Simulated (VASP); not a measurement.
# CoSi2 (I4/mmm) in VASP: a series of runs

Runs on CoSi2. Level: PBEsol. Tasks: electric field gradients.

Everything below comes from runs of VASP 6.6.1. Logs are shortened: lines on timing, memory, paths and dates and some standing lists are left out, and cuts for length are marked.

## 1. The cell of the first run

Symmetry: I4/mmm, No. 139, tetragonal system. The conventional cell has a = 3.794 Å, b = 3.794 Å, c = 5.258 Å, α = 90.00°, β = 90.00°, γ = 90.00°. Within 3.1 Å of Co (site symmetry 4/mmm) lie 8 Si at 2.31 Å. Within 3.1 Å of Si (site symmetry -4m2) lie 4 Co at 2.31 Å and 6 Si at 2.63 to 2.68 Å.

## 2. Electric field gradients, PBEsol, collinear spin, ferromagnetic start (zz strain of -2 %)

INCAR

```
SYSTEM = CoSi2
PREC     = Accurate       ! precision mode
ENCUT    = 520            ! plane-wave cutoff, eV
EDIFF    = 1E-8           ! SCF threshold, eV
ISMEAR   = -1             ! smearing method
SIGMA    = 0.05           ! smearing width, eV
LREAL    = .FALSE.        ! projectors in reciprocal space
LASPH    = .TRUE.         ! aspherical terms in the spheres
NELM     = 200            ! most SCF steps
ALGO     = Normal         ! electronic algorithm
ISIF     = 2              ! what is computed and relaxed
LWAVE    = .FALSE.        ! write WAVECAR
LCHARG   = .FALSE.        ! write CHGCAR
ISPIN    = 2              ! spin polarisation
MAGMOM   = 2 0 0          ! initial moments
LORBIT   = 11             ! projections on sites
LMAXMIX  = 4              ! l up to which the mixer works
GGA      = PS             ! functional
LEFG     = .TRUE.       
NBANDS   = 20             ! bands
GGA_COMPAT= .FALSE.
```

KPOINTS

```
regular mesh
0
G
  11 11 11
  0 0 0
```

POSCAR

```
CoSi2
1.0
    0.0000000000      2.6825000000      2.6288500000
    2.6825000000      0.0000000000      2.6288500000
    2.6825000000      2.6825000000      0.0000000000
Co Si
1 2
Direct
    0.0000000000      0.0000000000      0.0000000000
    0.2500000000      0.2500000000      0.2500000000
    0.7500000000      0.7500000000      0.7500000000
```

Potentials or basis: VASP PAW PBE potentials, release 64 (Co, Si).

The run is started by

```console
cat potpaw_PBE.64/Co/POTCAR potpaw_PBE.64/Si/POTCAR > POTCAR
mpirun -np 1 vasp_std > vasp.out
```

OUTCAR:

```text
SYSTEM = CoSi2
   PREC = Accurate
   ENCUT = 520
   EDIFF = 1E-8
   ISMEAR = -1
   LREAL = .FALSE.
   LASPH = .TRUE.
   NELM = 200
   ISIF = 2
   ISPIN = 2
   LORBIT = 11
   GGA = PS

 ion  position               nearest neighbor table
   1  0.000  0.000  0.000-   3 2.31   3 2.31   3 2.31   2 2.31   3 2.31   2 2.31   2 2.31   2 2.31

   2  0.250  0.250  0.250-   1 2.31   1 2.31   1 2.31   1 2.31   3 2.63   3 2.63   3 2.68   3 2.68
                             3 2.68   3 2.68
   3  0.750  0.750  0.750-   1 2.31   1 2.31   1 2.31   1 2.31   2 2.63   2 2.63   2 2.68   2 2.68
                             2 2.68   2 2.68

  LATTYP: Found a body centered tetragonal cell.
 ALAT       =     3.7936278811
 C/A-ratio  =     1.3859292911

  Lattice vectors:

 A1 = (   0.0000000000,  -2.6825000000,  -2.6288500000)
 A2 = (   0.0000000000,   2.6825000000,  -2.6288500000)
 A3 = (   2.6825000000,   0.0000000000,   2.6288500000)

Analysis of symmetry for initial positions (statically):
=====================================================================
 Subroutine PRICEL returns:
 Original cell was already a primitive cell.

 Routine SETGRP: Setting up the symmetry group for a
 body centered tetragonal supercell.

 Subroutine GETGRP returns: Found 16 space group operations
 (whereof 16 operations were pure point group operations)
 out of a pool of 16 trial point group operations.

The static configuration has the point symmetry D_4h.

Analysis of symmetry for dynamics (positions and initial velocities):
=====================================================================
 Subroutine PRICEL returns:
 Original cell was already a primitive cell.

 Routine SETGRP: Setting up the symmetry group for a
 body centered tetragonal supercell.

 Subroutine GETGRP returns: Found 16 space group operations
 (whereof 16 operations were pure point group operations)
 out of a pool of 16 trial point group operations.

The dynamic configuration has the point symmetry D_4h.

Analysis of structural, dynamic, and magnetic symmetry:
=====================================================================
 Subroutine PRICEL returns:
 Original cell was already a primitive cell.

 Routine SETGRP: Setting up the symmetry group for a
 body centered tetragonal supercell.

 Subroutine GETGRP returns: Found 16 space group operations
 (whereof 16 operations were pure point group operations)
 out of a pool of 16 trial point group operations.

The overall configuration has the point symmetry D_4h.

 Subroutine INISYM returns: Found 16 space group operations
 (whereof 16 operations are pure point group operations),
 and found     1 'primitive' translations

----------------------------------------------------------------------------------------

                                     Primitive cell

  volume of cell :      37.8334

  direct lattice vectors                    reciprocal lattice vectors
     0.000000000  2.682500000  2.628850000    -0.186393290  0.186393290  0.190197235
     2.682500000  0.000000000  2.628850000     0.186393290 -0.186393290  0.190197235
     2.682500000  2.682500000  0.000000000     0.186393290  0.186393290 -0.190197235

  length of vectors
     3.755883195  3.755883195  3.793627881     0.325053696  0.325053696  0.325053696

  position of ions in fractional coordinates (direct lattice)
     0.000000000  0.000000000  0.000000000
     0.250000000  0.250000000  0.250000000
     0.750000000  0.750000000  0.750000000

  ion indices of the primitive-cell ions
   primitive index   ion index
                 1           1
                 2           2
                 3           3

----------------------------------------------------------------------------------------

 KPOINTS: regular mesh

Automatic generation of k-mesh.
 Grid dimensions read from file:
 generate k-points for:   11   11   11

 Generating k-lattice:

  Cartesian coordinates                     Fractional coordinates (reciprocal lattice)
[... 65 lines left out ...]
   NFREE  =      0    steps in history (QN), initial steepest desc. (CG)
   ISIF   =      2    stress and relaxation
   ISYM   =      2    0-nonsym 1-usesym 2-fastsym
   POTIM  = 0.5000    time-step for ionic-motion
   TEBEG  =    0.0;   TEEND  =   0.0 temperature during run
   PSTRESS=    0.0 pullay stress
   NELECT =      17.0000    total number of electrons
   NUPDOWN=      -1.0000    fix difference up-down
   EMIN   =  10.00;   EMAX   =-10.00  energy-range for DOS
   EFERMI =   0.00;   METHOD = LEGACY
   ISMEAR =    -1;   SIGMA  =   0.05  broadening in eV -4-tet -1-fermi 0-gaus
   EFERMI_NEDOS =   21; number of points for ismear=-14 and -15
   IALGO  =     38    algorithm
   IMIX   =      4    mixing-type and parameters
     AMIX     =   0.40;   BMIX     =  1.00
     AMIX_MAG =   1.60;   BMIX_MAG =  1.00
  volume/ion in A,a.u.               =      12.61        85.10
  Fermi-wavevector in a.u.,A,eV,Ry     =   1.253909  2.369545 21.392277  1.572288
  Thomas-Fermi vector in A             =   2.387739
   LORBIT       =     11    0 simple, 1 ext, 2 COOP (PROOUT), +10 PAW based schemes
   GGA     = PS    functional components
   LHFCALC =     F    Hartree Fock is set to
   AEXX    =    0.0000 exact exchange contribution
   IVDW    =     0    specifies the selected vdW correction
   LEPSILON=     F    determine dielectric tensor
   LRPA    =     F    only Hartree local field effects (RPA)
 spin polarized calculation
  energy-cutoff  :      520.00
  volume of cell :       37.83
 maximum number of plane-waves:      1029
   NGX = 13   NGY = 13   NGZ = 15

 number of electron      17.0000001 magnetization       0.0000043

 number of electron      17.0000001 magnetization      -0.0000027

 Free energy of the ion-electron system (eV)
  ---------------------------------------------------
  ext. energy  EPLUGINS =         0.00000000
  ---------------------------------------------------
  free energy    TOTEN  =       -20.98225354 eV

  energy without entropy =      -20.97412934  energy(sigma->0) =      -20.97819144

 E-fermi :  10.1957     XC(G=0): -11.9253

 val. band max:       10.1904836586   @ k =   0.3636   0.0000   0.1818
 cond. band min:      10.2114521726   @ k =  -0.2727   0.0000   0.2727
 fundamental gap:      0.0209685140
 Fermi energy:        10.1957258451

 spin component 1

 k-point     1 :       0.0000    0.0000    0.0000
  band No.  band energies     occupation
      1      -3.0369      1.00000
      2       5.9863      1.00000
      3       6.0869      1.00000
      4       6.0869      1.00000
      5       8.1976      1.00000
      6       8.2939      1.00000
[... 541 lines left out ...]
     19      24.2335      0.00000
     20      26.1753      0.00000

 [... further k-points ...]

 spin component 2

 k-point     1 :       0.0000    0.0000    0.0000
  band No.  band energies     occupation
      1      -3.0369      1.00000
      2       5.9863      1.00000
      3       6.0869      1.00000
      4       6.0869      1.00000
      5       8.1976      1.00000
      6       8.2939      1.00000
[... 541 lines left out ...]
     19      24.2335      0.00000
     20      26.1753      0.00000

 [... further k-points ...]
[... 5 lines left out ...]
  --------------------------------------------------------------------------------------
  -------------------------------------------------------------------------------------
  Total       -0.5744651     -0.5744651     -0.0470888      0.0000000      0.0000000      0.0000000
  in kB      -24.3275850    -24.3275850     -1.9941281      0.0000000      0.0000000      0.0000000
  external PRESSURE =     -16.8830994 kB  Pullay stress =       0.0000000 kB

 VOLUME and BASIS-vectors are now :
 -----------------------------------------------------------------------------
  energy-cutoff  :      520.00
  volume of cell :       37.83
      direct lattice vectors                 reciprocal lattice vectors
     0.000000000  2.682500000  2.628850000    -0.186393290  0.186393290  0.190197235
     2.682500000  0.000000000  2.628850000     0.186393290 -0.186393290  0.190197235
     2.682500000  2.682500000  0.000000000     0.186393290  0.186393290 -0.190197235

 POSITION                                       TOTAL-FORCE (eV/Angst)
 -----------------------------------------------------------------------------------
      0.00000      0.00000      0.00000        -0.000000      0.000000      0.000000
      1.34125      1.34125      1.31442         0.000000      0.000000     -0.000000
      4.02375      4.02375      3.94327         0.000000     -0.000000      0.000000
 -----------------------------------------------------------------------------------
    total drift:                               -0.000000     -0.000000      0.000000

  FREE ENERGIE OF THE ION-ELECTRON SYSTEM (eV)
  ---------------------------------------------------
  free  energy   TOTEN  =       -20.9822535355 eV

  energy  without entropy=      -20.9741293367  energy(sigma->0) =      -20.97819144

 Electric field gradients (V/A^2)
---------------------------------------------------------------------
 ion       V_xx      V_yy      V_zz      V_xy      V_xz      V_yz
---------------------------------------------------------------------
   1       0.111     0.111    -0.222    -0.001    -0.002    -0.002
   2       0.407     0.407    -0.814    -0.000    -0.000    -0.000
   3       0.407     0.407    -0.814    -0.000    -0.000    -0.000
---------------------------------------------------------------------

 Electric field gradients after diagonalization (V/A^2)
 (convention: |V_zz| > |V_xx| > |V_yy|)
----------------------------------------------------------------------
 ion       V_xx      V_yy      V_zz     asymmetry (V_yy - V_xx)/ V_zz
----------------------------------------------------------------------
   1       0.112     0.110    -0.222       0.009
   2       0.407     0.407    -0.814       0.000
   3       0.407     0.407    -0.814       0.000
----------------------------------------------------------------------

           NMR quadrupolar parameters

 Cq : quadrupolar parameter    Cq=e*Q*V_zz/h
 eta: asymmetry parameters     (V_yy - V_xx)/ V_zz
 Q  : nuclear electric quadrupole moment in mb (millibarn)
----------------------------------------------------------------------
 ion       Cq(MHz)       eta       Q (mb)
----------------------------------------------------------------------
   1      -0.001       0.009       1.000
   2      -0.002       0.000       1.000
   3      -0.002       0.000       1.000
----------------------------------------------------------------------

 total charge

# of ion       s       p       d       tot
------------------------------------------
    1        0.550   0.740   7.617   8.907
    2        0.716   0.881   0.000   1.598
    3        0.716   0.881   0.000   1.598
--------------------------------------------------
tot          1.983   2.503   7.617  12.103

 magnetization (x)

# of ion       s       p       d       tot
------------------------------------------
    1       -0.000  -0.000  -0.000  -0.000
    2        0.000   0.000   0.000   0.000
    3        0.000   0.000   0.000   0.000
--------------------------------------------------
tot         -0.000  -0.000  -0.000  -0.000
```

It took 5 min on 1 thread of Oxide Virtual Turin-like, shared host; peak memory 0.24 GiB.

Results:

- Free energy: -20.9823 eV
- Pressure: -1.7 GPa
- Net moment: 0.00 μB per cell
- Largest electric field gradient by atom: Co -0.2; Si -0.8 V/Å²
- Valence electrons inside the program's atomic spheres: Co 8.91; Si 1.60

Electric field gradients, principal values (V/Å²):
```tsv
atom	least	middle	greatest (by size)
1 Co	0.110	0.112	-0.222
2 Si	0.407	0.407	-0.814
3 Si	0.407	0.407	-0.814
```

Caveat: the cell differs from its parent crystal (zz strain of -2 %); the moments typed at the start vanished in this run; without QUAD_EFG the Cq values of the log hold for a quadrupole moment of 1 mb, not for the nuclei; the PAW data sets were made with another functional, which shifts forces and pressure a little.

[end of part 1 of 2]
